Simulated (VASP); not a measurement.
# BeC64 (a cell with a defect) in VASP: single point with PBEsol

Aim: the single point of BeC64 (a cell with a defect) with PBEsol.

All numbers are computed with VASP 6.6.1; they aren't measurements. Logs are shortened: lines on timing, memory, paths and dates and some standing lists are left out, and cuts for length are marked.

## (1) The cell of the first run

The cell holds a defect, 65 atoms: a = 7.108 Å, b = 7.108 Å, c = 7.108 Å, α = 90.00°, β = 90.00°, γ = 90.00°.

## (2) Single point, PBEsol

The input, INCAR:

```
SYSTEM = BeC64
  ALGO = Normal
  EDIFF = 1E-6
  ENCUT = 520
  GGA = PS
  GGA_COMPAT = .FALSE.
  ISIF = 2
  ISMEAR = -1
  ISYM = 0
  LASPH = .TRUE.
  LCHARG = .FALSE.
  LREAL = Auto
  LWAVE = .FALSE.
  NBANDS = 167
  NELECT = 256.0
  NELM = 120
  PREC = Accurate
  SIGMA = 0.05
```

The input, KPOINTS:

```
Automatic mesh
0
Gamma
  1 1 1
  0.25 0.25 0.25
```

The input, POSCAR:

```
BeC64
1.0
    7.1076060000      0.0000000000      0.0000000000
    0.0000000000      7.1076060000      0.0000000000
    0.0000000000      0.0000000000      7.1076060000
C Be
64 1
Direct
    0.9964100000      0.9959900000      0.9964300000
    0.9997900000      0.9993500000      0.5002700000
    0.9997900000      0.4998300000      0.9997900000
    0.9968600000      0.5027900000      0.5032200000
    0.5002700000      0.9993500000      0.9997900000
    0.5032200000      0.9964400000      0.5032200000
    0.5032200000      0.5027900000      0.9968800000
    0.5006000000      0.5001700000      0.5006200000
    0.1177600000      0.1173300000      0.1177600000
    0.1241600000      0.1237400000      0.6269500000
    0.1241600000      0.6265100000      0.1241800000
    0.1253700000      0.6258500000      0.6262900000
    0.6269300000      0.1237400000      0.1241800000
    0.6262700000      0.1249400000      0.6262900000
    0.6262700000      0.6258500000      0.1253700000
    0.6256300000      0.6252000000      0.6256400000
    0.2496800000      0.2492500000      0.9917400000
    0.2504400000      0.2500100000      0.5086500000
    0.2499400000      0.7495500000      0.9990600000
    0.2500600000      0.7497900000      0.5010700000
    0.7499700000      0.2495200000      0.9990600000
    0.7502100000      0.2496200000      0.5010700000
    0.7499300000      0.7495100000      0.9996800000
    0.7501000000      0.7496600000      0.5003000000
    0.3819700000      0.3815500000      0.1191400000
    0.3767200000      0.3762900000      0.6271300000
    0.3764400000      0.8732100000      0.1241100000
    0.3754900000      0.8739800000      0.6262700000
    0.8736300000      0.3760200000      0.1241100000
    0.8744200000      0.3750500000      0.6262700000
    0.8740500000      0.8736100000      0.1251600000
    0.8751200000      0.8746800000      0.6254100000
    0.2496800000      0.9913000000      0.2496900000
    0.2499400000      0.9986200000      0.7499900000
    0.2504400000      0.5082200000      0.2504500000
    0.2500600000      0.5006300000      0.7502200000
    0.7499700000      0.9986200000      0.2499600000
    0.7499300000      0.9992400000      0.7499400000
    0.7502100000      0.5006300000      0.2500600000
    0.7501000000      0.4998600000      0.7501100000
    0.3819700000      0.1187000000      0.3819900000
    0.3764400000      0.1236700000      0.8736400000
    0.3767200000      0.6266900000      0.3767200000
    0.3754900000      0.6258400000      0.8744200000
    0.8736300000      0.1236700000      0.3764600000
    0.8740500000      0.1247300000      0.8740500000
    0.8744200000      0.6258400000      0.3754900000
    0.8751200000      0.6249800000      0.8751200000
    0.9917300000      0.2492500000      0.2496900000
    0.9990400000      0.2495200000      0.7499900000
    0.9990400000      0.7495500000      0.2499600000
    0.9996600000      0.7495100000      0.7499400000
    0.5086400000      0.2500100000      0.2504500000
    0.5010700000      0.2496200000      0.7502200000
    0.5010700000      0.7497900000      0.2500600000
    0.5003000000      0.7496600000      0.7501100000
    0.1191300000      0.3815500000      0.3819900000
    0.1240900000      0.3760200000      0.8736400000
    0.1240900000      0.8732100000      0.3764600000
    0.1251600000      0.8736100000      0.8740500000
    0.6271200000      0.3762900000      0.3767200000
    0.6262600000      0.3750500000      0.8744200000
    0.6262600000      0.8739800000      0.3754900000
    0.6254000000      0.8746800000      0.8751200000
    0.2497700000      0.2493500000      0.2497900000
```

Potentials or basis: VASP PAW PBE potentials, release 64 (C, Be).

Run with:

```sh
$ cat potpaw_PBE.64/C/POTCAR potpaw_PBE.64/Be/POTCAR > POTCAR
$ mpirun -np 1 vasp_std > vasp.out
```

OUTCAR:

```text
SYSTEM = BeC64
   EDIFF = 1E-6
   ENCUT = 520
   GGA = PS
   ISIF = 2
   ISMEAR = -1
   ISYM = 0
   LASPH = .TRUE.
   LREAL = Auto
   NELECT = 256.0
   NELM = 120
   PREC = Accurate

 ion  position               nearest neighbor table
   1  0.996  0.996  0.996-   9 1.49  31 1.53  46 1.53  60 1.53
   2  1.000  0.999  0.500-  59 1.54  45 1.54  32 1.54  10 1.54
   3  1.000  0.500  1.000-  58 1.54  29 1.54  48 1.54  11 1.54
   4  0.997  0.503  0.503-  57 1.50  47 1.53  30 1.53  12 1.54
   5  0.500  0.999  1.000-  27 1.54  42 1.54  64 1.54  13 1.54
   6  0.503  0.996  0.503-  41 1.50  63 1.53  28 1.53  14 1.54
   7  0.503  0.503  0.997-  25 1.50  44 1.53  62 1.53  15 1.54
   8  0.501  0.500  0.501-  26 1.54  43 1.54  61 1.54  16 1.54
   9  0.118  0.117  0.118-   1 1.49  17 1.60  33 1.60  49 1.60  65 1.63
  10  0.124  0.124  0.627-  18 1.52  34 1.53  50 1.53   2 1.54
  11  0.124  0.627  0.124-  35 1.52  19 1.53  51 1.53   3 1.54
  12  0.125  0.626  0.626-  52 1.53  36 1.53  20 1.53   4 1.54
  13  0.627  0.124  0.124-  53 1.52  37 1.53  21 1.53   5 1.54
  14  0.626  0.125  0.626-  38 1.53  54 1.53  22 1.53   6 1.54
  15  0.626  0.626  0.125-  23 1.53  55 1.53  39 1.53   7 1.54
  16  0.626  0.625  0.626-  56 1.54  24 1.54  40 1.54   8 1.54
  17  0.250  0.249  0.992-  42 1.52  58 1.52   9 1.60  25 1.61  65 1.83
  18  0.250  0.250  0.509-  10 1.52  26 1.52  41 1.60  57 1.60  65 1.84
  19  0.250  0.750  0.999-  60 1.53  44 1.53  11 1.53  27 1.54
  20  0.250  0.750  0.501-  12 1.53  59 1.53  43 1.54  28 1.54
  21  0.750  0.250  0.999-  46 1.53  62 1.53  13 1.53  29 1.54
  22  0.750  0.250  0.501-  14 1.53  45 1.53  61 1.54  30 1.54
[... 24 lines left out ...]
  47  0.874  0.626  0.375-  24 1.53   4 1.53  51 1.53  39 1.54
  48  0.875  0.625  0.875-  52 1.54  23 1.54   3 1.54  40 1.54
  49  0.992  0.249  0.250-  29 1.52  45 1.52   9 1.60  57 1.61  65 1.83
  50  0.999  0.250  0.750-  46 1.53  30 1.53  10 1.53  58 1.54
  51  0.999  0.750  0.250-  31 1.53  47 1.53  11 1.53  59 1.54
  52  1.000  0.750  0.750-  12 1.53  60 1.53  32 1.54  48 1.54
  53  0.509  0.250  0.250-  13 1.52  61 1.52  25 1.60  41 1.60  65 1.84
  54  0.501  0.250  0.750-  14 1.53  42 1.53  26 1.54  62 1.54
  55  0.501  0.750  0.250-  15 1.53  27 1.53  43 1.54  63 1.54
  56  0.500  0.750  0.750-  44 1.53  28 1.53  16 1.54  64 1.54
  57  0.119  0.382  0.382-   4 1.50  18 1.60  35 1.60  49 1.61  65 1.62
  58  0.124  0.376  0.874-  17 1.52  36 1.53   3 1.54  50 1.54
  59  0.124  0.873  0.376-  33 1.52  20 1.53   2 1.54  51 1.54
  60  0.125  0.874  0.874-   1 1.53  52 1.53  34 1.53  19 1.53
  61  0.627  0.376  0.377-  53 1.52  39 1.54  22 1.54   8 1.54
  62  0.626  0.375  0.874-  40 1.53   7 1.53  21 1.53  54 1.54
  63  0.626  0.874  0.375-  24 1.53   6 1.53  37 1.53  55 1.54
  64  0.625  0.875  0.875-  23 1.54  38 1.54   5 1.54  56 1.54
  65  0.250  0.249  0.250-  57 1.62  25 1.62  41 1.62   9 1.63  49 1.83  33 1.83  17 1.83  18 1.84
                            53 1.84  35 1.84

IMPORTANT INFORMATION: All symmetrisations will be switched off!
NOSYMM: (Re-)initialisation of all symmetry stuff for point group C_1.

----------------------------------------------------------------------------------------

                                     Primitive cell

  volume of cell :     359.0625

  direct lattice vectors                    reciprocal lattice vectors
     7.107606000  0.000000000  0.000000000     0.140694349  0.000000000  0.000000000
     0.000000000  7.107606000  0.000000000     0.000000000  0.140694349  0.000000000
     0.000000000  0.000000000  7.107606000     0.000000000  0.000000000  0.140694349

  length of vectors
     7.107606000  7.107606000  7.107606000     0.140694349  0.140694349  0.140694349

  position of ions in fractional coordinates (direct lattice)
     0.996410000  0.995990000  0.996430000
     0.999790000  0.999350000  0.500270000
     0.999790000  0.499830000  0.999790000
     0.996860000  0.502790000  0.503220000
     0.500270000  0.999350000  0.999790000
     0.503220000  0.996440000  0.503220000
[... 57 lines left out ...]
     0.625400000  0.874680000  0.875120000
     0.249770000  0.249350000  0.249790000

  ion indices of the primitive-cell ions
   primitive index   ion index
                 1           1
                 2           2
                 3           3
                 4           4
                 5           5
                 6           6
[... 57 lines left out ...]
                64          64
                65          65

----------------------------------------------------------------------------------------

 KPOINTS: Automatic mesh

Automatic generation of k-mesh.
 Grid dimensions read from file:
 generate k-points for:    1    1    1

 Generating k-lattice:

  Cartesian coordinates                     Fractional coordinates (reciprocal lattice)
     0.140694349  0.000000000  0.000000000     1.000000000  0.000000000  0.000000000
     0.000000000  0.140694349  0.000000000     0.000000000  1.000000000  0.000000000
     0.000000000  0.000000000  0.140694349     0.000000000  0.000000000  1.000000000

  Length of vectors
     0.140694349  0.140694349  0.140694349

  Shift w.r.t. Gamma in fractional coordinates (k-lattice)
     0.250000000  0.250000000  0.250000000

 Subroutine IBZKPT returns following result:
 ===========================================

 Found      4 irreducible k-points:

 Following reciprocal coordinates:
            Coordinates               Weight
  0.250000  0.250000  0.250000      2.000000
 -0.250000  0.250000  0.250000      2.000000
 -0.250000 -0.250000  0.250000      2.000000
  0.250000 -0.250000  0.250000      2.000000
   k-points           NKPTS =      4   k-points in BZ     NKDIM =      4   number of bands    NBANDS=    167
   number of dos      NEDOS =    301   number of ions     NIONS =     65
   total plane-waves  NPLWV = 157464
   dimension x,y,z NGX =    54 NGY =   54 NGZ =   54
   dimension x,y,z NGXF=   108 NGYF=  108 NGZF=  108
   ions per type =              64   1
   NGX,Y,Z   is equivalent  to a cutoff of  12.63, 12.63, 12.63 a.u.
   NGXF,Y,Z  is equivalent  to a cutoff of  25.26, 25.26, 25.26 a.u.
 SYSTEM =  BeC64
   PREC   = accura    normal or accurate (medium, high low for compatibility)
   ISTART =      0    job   : 0-new  1-cont  2-samecut
   ICHARG =      2    charge: 1-file 2-atom 10-const
   ISPIN  =      1    spin polarized calculation?
   LNONCOLLINEAR =      F non collinear calculations
   LSORBIT =      F    spin-orbit coupling
   LASPH  =      T    aspherical Exc in radial PAW
   ENCUT  =  520.0 eV  38.22 Ry    6.18 a.u.  13.22 13.22 13.22*2*pi/ulx,y,z
   NELM   =    120;   NELMIN=  2; NELMDL= -5     # of ELM steps
   EDIFF  = 0.1E-05   stopping-criterion for ELM
   LREAL  =      T    real-space projection
   EDIFFG = 0.1E-04   stopping-criterion for IOM
   NSW    =      0    number of steps for IOM
   IBRION =     -1    ionic relax: 0-MD 1-quasi-New 2-CG
   NFREE  =      0    steps in history (QN), initial steepest desc. (CG)
   ISIF   =      2    stress and relaxation
   ISYM   =      0    0-nonsym 1-usesym 2-fastsym
   POTIM  = 0.5000    time-step for ionic-motion
   TEBEG  =    0.0;   TEEND  =   0.0 temperature during run
   PSTRESS=    0.0 pullay stress
   NELECT =     256.0000    total number of electrons
   NUPDOWN=      -1.0000    fix difference up-down
   EMIN   =  10.00;   EMAX   =-10.00  energy-range for DOS
   EFERMI =   0.00;   METHOD = LEGACY
   ISMEAR =    -1;   SIGMA  =   0.05  broadening in eV -4-tet -1-fermi 0-gaus
   EFERMI_NEDOS =   21; number of points for ismear=-14 and -15
   IALGO  =     38    algorithm
   IMIX   =      4    mixing-type and parameters
     AMIX     =   0.40;   BMIX     =  1.00
     AMIX_MAG =   1.60;   BMIX_MAG =  1.00
  volume/ion in A,a.u.               =       5.52        37.28
  Fermi-wavevector in a.u.,A,eV,Ry     =   1.462508  2.763739 29.101890  2.138929
  Thomas-Fermi vector in A             =   2.578713
   LORBIT       =      0    0 simple, 1 ext, 2 COOP (PROOUT), +10 PAW based schemes
   GGA     = PS    functional components
   LHFCALC =     F    Hartree Fock is set to
   AEXX    =    0.0000 exact exchange contribution
   IVDW    =     0    specifies the selected vdW correction
   LEPSILON=     F    determine dielectric tensor
   LRPA    =     F    only Hartree local field effects (RPA)
 non-spin polarized calculation
  energy-cutoff  :      520.00
  volume of cell :      359.06
 maximum number of plane-waves:      9651
 NGX is ok and might be reduce to    54

 number of electron     256.0000000 magnetization

 Free energy of the ion-electron system (eV)
  ---------------------------------------------------
  ext. energy  EPLUGINS =         0.00000000
  ---------------------------------------------------
  free energy    TOTEN  =      -635.55150063 eV

  energy without entropy =     -635.55150063  energy(sigma->0) =     -635.55150063

 E-fermi :  10.6472     XC(G=0): -13.4992

 val. band max:        9.4071219613   @ k =  -0.2500  -0.2500   0.2500
 cond. band min:      14.5234780094   @ k =   0.2500  -0.2500   0.2500
 fundamental gap:      5.1163560481
 Fermi energy:        10.6471857603

 k-point     1 :       0.2500    0.2500    0.2500
  band No.  band energies     occupation
      1     -11.3789      2.00000
      2     -10.2856      2.00000
      3     -10.1034      2.00000
      4     -10.1033      2.00000
      5      -9.1023      2.00000
      6      -8.9238      2.00000
[... 561 lines left out ...]
    139      16.1807      0.00000
    140      16.2412      0.00000
 [bands above 140 left out]

------------------------ aborting loop because EDIFF is reached ----------------------------------------

  FORCE on cell =-STRESS in cart. coord.  units (eV):
  Direction    XX          YY          ZZ          XY          YZ          ZX
  --------------------------------------------------------------------------------------
  -------------------------------------------------------------------------------------
  Total      -10.2650928    -10.2580146    -10.2618587     -0.1394279     -0.1382182     -0.1418919
  in kB      -45.8040022    -45.7724184    -45.7895712     -0.6221429     -0.6167453     -0.6331377
  external PRESSURE =     -45.7886639 kB  Pullay stress =       0.0000000 kB

 VOLUME and BASIS-vectors are now :
 -----------------------------------------------------------------------------
  energy-cutoff  :      520.00
  volume of cell :      359.06
      direct lattice vectors                 reciprocal lattice vectors
     7.107606000  0.000000000  0.000000000     0.140694349  0.000000000  0.000000000
     0.000000000  7.107606000  0.000000000     0.000000000  0.140694349  0.000000000
     0.000000000  0.000000000  7.107606000     0.000000000  0.000000000  0.140694349

 POSITION                                       TOTAL-FORCE (eV/Angst)
 -----------------------------------------------------------------------------------
      7.08209      7.07910      7.08223         0.037868      0.033354      0.032603
      7.10611      7.10299      3.55572         0.070210      0.078907      0.072285
      7.10611      3.55259      7.10611         0.062838      0.074672      0.066733
      7.08529      3.57363      3.57669         0.092654      0.074966      0.083875
      3.55572      7.10299      7.10611         0.066713      0.078418      0.073617
      3.57669      7.08230      3.57669         0.075532      0.091208      0.079466
[... 57 lines left out ...]
      4.44510      6.21688      6.22001        -0.059565     -0.065984     -0.070614
      1.77527      1.77228      1.77541        -0.036010     -0.036564     -0.036920
 -----------------------------------------------------------------------------------
    total drift:                               -0.023268     -0.044644     -0.022766

  FREE ENERGIE OF THE ION-ELECTRON SYSTEM (eV)
  ---------------------------------------------------
  free  energy   TOTEN  =      -635.5515006270 eV

  energy  without entropy=     -635.5515006270  energy(sigma->0) =     -635.55150063
```

Wall time 8.8 min (1 thread of Intel Xeon (Emerald Rapids), shared host); peak memory 0.46 GiB.

What came out:

* Free energy: -635.5515 eV
* Largest force: 0.171 eV/Å

Forces on the atoms (eV/Å):
```
C    0.038  0.033  0.033
C    0.070  0.079  0.072
C    0.063  0.075  0.067
C    0.093  0.075  0.084
C    0.067  0.078  0.074
C    0.076  0.091  0.079
C    0.079  0.074  0.088
C    0.050  0.052  0.045
C    0.098  0.096  0.101
C   -0.069 -0.067 -0.074
C   -0.066 -0.071 -0.068
C   -0.111 -0.068 -0.077
C   -0.072 -0.068 -0.073
C   -0.069 -0.109 -0.074
C   -0.072 -0.068 -0.109
C   -0.072 -0.073 -0.073
C    0.078  0.077  0.031
C    0.006  0.001  0.005
C    0.099  0.068  0.072
C    0.092  0.041  0.064
C    0.073  0.094  0.072
C    0.047  0.094  0.063
C    0.065  0.060  0.089
C    0.066  0.071  0.090
C   -0.004 -0.005 -0.122
C   -0.073 -0.071 -0.043
C   -0.068 -0.061 -0.084
C   -0.108 -0.069 -0.063
C   -0.057 -0.068 -0.084
C   -0.076 -0.105 -0.066
C   -0.048 -0.036 -0.084
C   -0.074 -0.066 -0.062
C    0.074  0.036  0.076
C    0.100  0.071  0.070
C    0.005 -0.001  0.005
C    0.092  0.061  0.047
C    0.074  0.071  0.096
C    0.063  0.092  0.062
C    0.047  0.062  0.094
C    0.070  0.091  0.069
C    0.000 -0.123 -0.003
C   -0.065 -0.085 -0.055
C   -0.068 -0.045 -0.066
C   -0.110 -0.064 -0.073
C   -0.055 -0.086 -0.069
C   -0.046 -0.088 -0.040
C   -0.079 -0.064 -0.108
C   -0.071 -0.070 -0.067
C    0.031  0.077  0.079
C    0.075  0.094  0.070
C    0.075  0.069  0.097
C    0.094  0.061  0.064
C    0.002  0.001  0.007
C    0.058  0.093  0.046
C    0.060  0.041  0.094
C    0.088  0.072  0.065
C   -0.121 -0.005 -0.006
C   -0.079 -0.069 -0.057
C   -0.080 -0.061 -0.072
C   -0.090 -0.037 -0.042
C   -0.043 -0.070 -0.070
C   -0.065 -0.105 -0.071
C   -0.062 -0.069 -0.106
C   -0.060 -0.066 -0.071
Be  -0.036 -0.037 -0.037
```

Caveat: the cell carries a net charge on a neutralising background, which shifts energy and pressure; the cell is charged against a uniform background, so pressure and absolute levels hang on convention; the PAW data sets were made with another functional, which shifts forces and pressure a little.
